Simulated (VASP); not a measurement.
# Au in VASP: single point with RPBE

Aim: the single point of Au with RPBE.

All numbers are computed with VASP 6.6.1; they aren't measurements. Logs are shortened: lines on timing, memory, paths and dates and some standing lists are left out, and cuts for length are marked.

## Step 1: The cell of the first run

The cell holds a slab with vacuum, 4 atoms: a = 2.968 Å, b = 2.968 Å, c = 24.271 Å, α = 90.00°, β = 90.00°, γ = 120.00°.

## Step 2: Single point, RPBE

The input, INCAR:

```
PREC = Accurate ; ENCUT = 400
EDIFF = 1E-6 ; ISMEAR = 0
SIGMA = 0.1 ; LREAL = F
LASPH = T ; NELM = 120
ALGO = Normal ; ISIF = 2
LWAVE = F ; LCHARG = F
LDIPOL = T ; IDIPOL = 3
DIPOL = 0.5 0.5 0.499 ; GGA = RP
NBANDS = 30 ; GGA_COMPAT = F
NELMDL = -8
```

The input, KPOINTS:

```
Automatic mesh
0
Gamma
  12 12 1
```

The input, POSCAR:

```
Au
1.0
    2.9684344362      0.0000000000      0.0000000000
   -1.4842172181      2.5707396313      0.0000000000
    0.0000000000      0.0000000000     24.2711497037
Au
4
Direct
    0.6666666667      0.3333333333      0.3502100273
    0.3333333333      0.6666666667      0.4500700091
    0.0000000000      0.0000000000      0.5483805965
    0.6666666667      0.3333333333      0.6486843010
```

Potentials or basis: VASP PAW PBE potentials, release 64 (Au).

Command:

```console
cat potpaw_PBE.64/Au/POTCAR > POTCAR
mpirun -np 1 vasp_std > vasp.out
```

OUTCAR:

```text
PREC = Accurate
   ENCUT = 400
   EDIFF = 1E-6
   ISMEAR = 0
   LREAL = F
   LASPH = T
   NELM = 120
   ISIF = 2
   GGA = RP
   NELMDL = -8

 ion  position               nearest neighbor table
   1  0.667  0.333  0.350-   2 2.97   2 2.97   2 2.97
   2  0.333  0.667  0.450-   3 2.94   3 2.94   3 2.94   1 2.97   1 2.97   1 2.97
   3  0.000  0.000  0.548-   2 2.94   2 2.94   2 2.94   4 2.98   4 2.98   4 2.98
   4  0.667  0.333  0.649-   3 2.98   3 2.98   3 2.98

  LATTYP: Found a hexagonal cell.
 ALAT       =     2.9684344362
 C/A-ratio  =     8.1764142767

  Lattice vectors:

 A1 = (   2.9684344362,   0.0000000000,   0.0000000000)
 A2 = (  -1.4842172181,   2.5707396313,   0.0000000000)
 A3 = (   0.0000000000,   0.0000000000,  24.2711497037)

Analysis of symmetry for initial positions (statically):
=====================================================================
 Subroutine PRICEL returns:
 Original cell was already a primitive cell.

 Routine SETGRP: Setting up the symmetry group for a
 hexagonal supercell.

 Subroutine GETGRP returns: Found  6 space group operations
 (whereof  6 operations were pure point group operations)
 out of a pool of 24 trial point group operations.

The static configuration has the point symmetry C_3v.

Analysis of symmetry for dynamics (positions and initial velocities):
=====================================================================
 Subroutine PRICEL returns:
 Original cell was already a primitive cell.

 Routine SETGRP: Setting up the symmetry group for a
 hexagonal supercell.

 Subroutine GETGRP returns: Found  6 space group operations
 (whereof  6 operations were pure point group operations)
 out of a pool of 24 trial point group operations.

The dynamic configuration has the point symmetry C_3v.

 Subroutine INISYM returns: Found  6 space group operations
 (whereof  6 operations are pure point group operations),
 and found     1 'primitive' translations

----------------------------------------------------------------------------------------

                                     Primitive cell

  volume of cell :     185.2149

  direct lattice vectors                    reciprocal lattice vectors
     2.968434436  0.000000000  0.000000000     0.336877914  0.194496554  0.000000000
    -1.484217218  2.570739631  0.000000000     0.000000000  0.388993108  0.000000000
     0.000000000  0.000000000 24.271149704     0.000000000  0.000000000  0.041201180

  length of vectors
     2.968434436  2.968434436 24.271149704     0.388993108  0.388993108  0.041201180

  position of ions in fractional coordinates (direct lattice)
     0.666666667  0.333333333  0.350210027
     0.333333333  0.666666667  0.450070009
     0.000000000  0.000000000  0.548380597
     0.666666667  0.333333333  0.648684301

  ion indices of the primitive-cell ions
   primitive index   ion index
                 1           1
                 2           2
                 3           3
                 4           4

----------------------------------------------------------------------------------------

 KPOINTS: Automatic mesh

Automatic generation of k-mesh.
 Grid dimensions read from file:
 generate k-points for:   12   12    1

 Generating k-lattice:

  Cartesian coordinates                     Fractional coordinates (reciprocal lattice)
     0.028073159  0.016208046  0.000000000     0.083333333 -0.000000000  0.000000000
     0.000000000  0.032416092  0.000000000     0.000000000  0.083333333  0.000000000
     0.000000000  0.000000000  0.041201180     0.000000000  0.000000000  1.000000000

  Length of vectors
     0.032416092  0.032416092  0.041201180

  Shift w.r.t. Gamma in fractional coordinates (k-lattice)
     0.000000000  0.000000000  0.000000000

 Subroutine IBZKPT returns following result:
 ===========================================

 Found     19 irreducible k-points:

 Following reciprocal coordinates:
            Coordinates               Weight
  0.000000  0.000000  0.000000      1.000000
  0.083333 -0.000000  0.000000      6.000000
  0.166667 -0.000000  0.000000      6.000000
  0.250000 -0.000000  0.000000      6.000000
  0.333333  0.000000  0.000000      6.000000
  0.416667 -0.000000  0.000000      6.000000
[... 11 lines left out ...]
  0.333333  0.250000  0.000000     12.000000
  0.333333  0.333333  0.000000      2.000000
   k-points           NKPTS =     19   k-points in BZ     NKDIM =     19   number of bands    NBANDS=     30
   number of dos      NEDOS =    301   number of ions     NIONS =      4
   total plane-waves  NPLWV =  64000
   dimension x,y,z NGX =    20 NGY =   20 NGZ =  160
   dimension x,y,z NGXF=    40 NGYF=   40 NGZF=  320
   ions per type =               4
   NGX,Y,Z   is equivalent  to a cutoff of  11.20, 11.20, 10.96 a.u.
   NGXF,Y,Z  is equivalent  to a cutoff of  22.40, 22.40, 21.92 a.u.
 SYSTEM =  unknown system
   PREC   = accura    normal or accurate (medium, high low for compatibility)
   ISTART =      0    job   : 0-new  1-cont  2-samecut
   ICHARG =      2    charge: 1-file 2-atom 10-const
   ISPIN  =      1    spin polarized calculation?
   LNONCOLLINEAR =      F non collinear calculations
   LSORBIT =      F    spin-orbit coupling
   LASPH  =      T    aspherical Exc in radial PAW
   ENCUT  =  400.0 eV  29.40 Ry    5.42 a.u.   4.84  4.84 39.58*2*pi/ulx,y,z
   NELM   =    120;   NELMIN=  2; NELMDL= -8     # of ELM steps
   EDIFF  = 0.1E-05   stopping-criterion for ELM
   LREAL  =      F    real-space projection
   EDIFFG = 0.1E-04   stopping-criterion for IOM
   NSW    =      0    number of steps for IOM
   IBRION =     -1    ionic relax: 0-MD 1-quasi-New 2-CG
   NFREE  =      0    steps in history (QN), initial steepest desc. (CG)
   ISIF   =      2    stress and relaxation
   ISYM   =      2    0-nonsym 1-usesym 2-fastsym
   POTIM  = 0.5000    time-step for ionic-motion
   TEBEG  =    0.0;   TEEND  =   0.0 temperature during run
   PSTRESS=    0.0 pullay stress
   NELECT =      44.0000    total number of electrons
   NUPDOWN=      -1.0000    fix difference up-down
   EMIN   =  10.00;   EMAX   =-10.00  energy-range for DOS
   EFERMI =   0.00;   METHOD = LEGACY
   ISMEAR =     0;   SIGMA  =   0.10  broadening in eV -4-tet -1-fermi 0-gaus
   EFERMI_NEDOS =   21; number of points for ismear=-14 and -15
   IALGO  =     38    algorithm
   IMIX   =      4    mixing-type and parameters
     AMIX     =   0.40;   BMIX     =  1.00
     AMIX_MAG =   1.60;   BMIX_MAG =  1.00
  volume/ion in A,a.u.               =      46.30       312.47
  Fermi-wavevector in a.u.,A,eV,Ry     =   1.013912  1.916017 13.987038  1.028018
  Thomas-Fermi vector in A             =   2.147109
   LORBIT       =      0    0 simple, 1 ext, 2 COOP (PROOUT), +10 PAW based schemes
   GGA     = RP    functional components
   LHFCALC =     F    Hartree Fock is set to
   AEXX    =    0.0000 exact exchange contribution
   IVDW    =     0    specifies the selected vdW correction
   LEPSILON=     F    determine dielectric tensor
   LRPA    =     F    only Hartree local field effects (RPA)
 non-spin polarized calculation
 Gauss-broadening in eV      SIGMA  =   0.10
  energy-cutoff  :      400.00
  volume of cell :      185.21
 maximum number of plane-waves:      3405
 NGX is ok and might be reduce to    20

 dipolmoment           0.000000      0.000000     -0.040946 electrons x Angstroem

 number of electron      44.0000005 magnetization

 dipolmoment           0.000000      0.000000      0.000197 electrons x Angstroem

 Free energy of the ion-electron system (eV)
  ---------------------------------------------------
  ext. energy  EPLUGINS =         0.00000000
  ---------------------------------------------------
  free energy    TOTEN  =       -10.03589232 eV

  energy without entropy =      -10.02918559  energy(sigma->0) =      -10.03253895

 E-fermi :   0.3289     XC(G=0):  -5.4957

 val. band max:        0.2861601403   @ k =   0.4167   0.0833   0.0000
 cond. band min:       0.4694040104   @ k =   0.5000  -0.0000   0.0000
 fundamental gap:      0.1832438701
 Fermi energy:         0.3289092278

 k-point     1 :       0.0000    0.0000    0.0000
  band No.  band energies     occupation
      1      -8.2598      2.00000
      2      -7.1560      2.00000
      3      -6.2410      2.00000
      4      -6.1481      2.00000
      5      -3.9354      2.00000
      6      -3.8651      2.00000
[... 22 lines left out ...]
     29       6.1276      0.00000
     30       7.8081      0.00000

 k-point     2 :       0.0833   -0.0000    0.0000
  band No.  band energies     occupation
      1      -8.0635      2.00000
      2      -6.9633      2.00000
      3      -6.0506      2.00000
      4      -5.9813      2.00000
      5      -4.0795      2.00000
      6      -3.9791      2.00000
[... 22 lines left out ...]
     29       6.2615      0.00000
     30       7.9671      0.00000

 k-point     3 :       0.1667   -0.0000    0.0000
  band No.  band energies     occupation
      1      -7.5099      2.00000
      2      -6.4454      2.00000
      3      -5.5896      2.00000
      4      -5.5255      2.00000
      5      -4.3823      2.00000
      6      -4.1645      2.00000
[... 22 lines left out ...]
     29       6.6810      0.00000
     30       8.4378      0.00000

 k-point     4 :       0.2500   -0.0000    0.0000
  band No.  band energies     occupation
      1      -6.7474      2.00000
      2      -5.8760      2.00000
      3      -5.3099      2.00000
      4      -5.0427      2.00000
      5      -4.7641      2.00000
      6      -4.3052      2.00000
[... 22 lines left out ...]
     29       7.4471      0.00000
     30       9.1175      0.00000

 k-point     5 :       0.3333    0.0000    0.0000
  band No.  band energies     occupation
      1      -6.1468      2.00000
      2      -5.6708      2.00000
      3      -5.3488      2.00000
      4      -5.1653      2.00000
      5      -5.0212      2.00000
      6      -4.5008      2.00000
[... 22 lines left out ...]
     29       7.8055      0.00000
     30       8.4071      0.00000
[... 361 lines left out ...]
     29       8.0158      0.00000
     30       9.0285      0.00000

 k-point    17 :       0.2500    0.2500    0.0000
  band No.  band energies     occupation
      1      -5.3075      2.00000
      2      -5.2242      2.00000
      3      -4.9529      2.00000
      4      -4.6082      2.00000
      5      -4.5716      2.00000
      6      -4.3645      2.00000
[... 22 lines left out ...]
     29       7.6365      0.00000
     30       8.3805      0.00000

 k-point    18 :       0.3333    0.2500    0.0000
  band No.  band energies     occupation
      1      -5.2243      2.00000
      2      -5.1738      2.00000
      3      -4.8517      2.00000
      4      -4.6621      2.00000
      5      -4.5581      2.00000
      6      -4.3490      2.00000
[... 22 lines left out ...]
     29       7.0009      0.00000
     30       8.3830      0.00000

 k-point    19 :       0.3333    0.3333    0.0000
  band No.  band energies     occupation
      1      -5.0115      2.00000
      2      -5.0074      2.00000
      3      -4.9556      2.00000
      4      -4.5087      2.00000
      5      -4.4947      2.00000
      6      -4.3184      2.00000
[... 22 lines left out ...]
     29       6.5179      0.00000
     30       7.3011      0.00000

------------------------ aborting loop because EDIFF is reached ----------------------------------------

 vacuum level on the upper side and lower side of the slab       (xc-potential included)        -0.007        -0.012

  FORCE on cell =-STRESS in cart. coord.  units (eV):
  Direction    XX          YY          ZZ          XY          YZ          ZX
  --------------------------------------------------------------------------------------
  -------------------------------------------------------------------------------------
  Total       -1.7149089     -1.7149089      0.0146440      0.0000000     -0.0000000     -0.0000000
  in kB      -14.8345961    -14.8345961      0.1266759      0.0000000     -0.0000000     -0.0000000
  external PRESSURE =      -9.8475055 kB  Pullay stress =       0.0000000 kB

 VOLUME and BASIS-vectors are now :
 -----------------------------------------------------------------------------
  energy-cutoff  :      400.00
  volume of cell :      185.21
      direct lattice vectors                 reciprocal lattice vectors
     2.968434436  0.000000000  0.000000000     0.336877914  0.194496554  0.000000000
    -1.484217218  2.570739631  0.000000000     0.000000000  0.388993108  0.000000000
     0.000000000  0.000000000 24.271149704     0.000000000  0.000000000  0.041201180

 POSITION                                       TOTAL-FORCE (eV/Angst)
 -----------------------------------------------------------------------------------
      1.48422      0.85691      8.50000        -0.000000      0.000000     -0.025445
     -0.00000      1.71383     10.92372         0.000000     -0.000000      0.024676
      0.00000      0.00000     13.30983        -0.000000     -0.000000      0.002001
      1.48422      0.85691     15.74431        -0.000000     -0.000000     -0.001233
 -----------------------------------------------------------------------------------
    total drift:                               -0.000000      0.000000      0.000119

  FREE ENERGIE OF THE ION-ELECTRON SYSTEM (eV)
  ---------------------------------------------------
  free  energy   TOTEN  =       -10.0358923155 eV

  energy  without entropy=      -10.0291855941  energy(sigma->0) =      -10.03253895

 vacuum level on the upper side and lower side of the slab         5.269         5.264
```

Run time: 1.9 min. Hardware: 1 thread of Intel Xeon (Emerald Rapids), shared host; peak memory 0.25 GiB.

What came out:

| Item | Value |
| --- | --- |
| Free energy | -10.0359 eV |
| Largest force | 0.025 eV/Å |
| Band gap on the k mesh | zero (bands 22 and 23 overlap by 4.65 eV) |

Forces in eV/Å, atoms in the order of the input:
```
Au   0.000  0.000 -0.025
Au   0.000  0.000  0.025
Au   0.000  0.000  0.002
Au   0.000  0.000 -0.001
```

Caveat: the PAW data sets were made with another functional, which shifts forces and pressure a little; spin-orbit coupling is left out, which moves the levels of the heavy elements.

The gap in the log of VASP goes by the Fermi energy; the results here count the filled bands.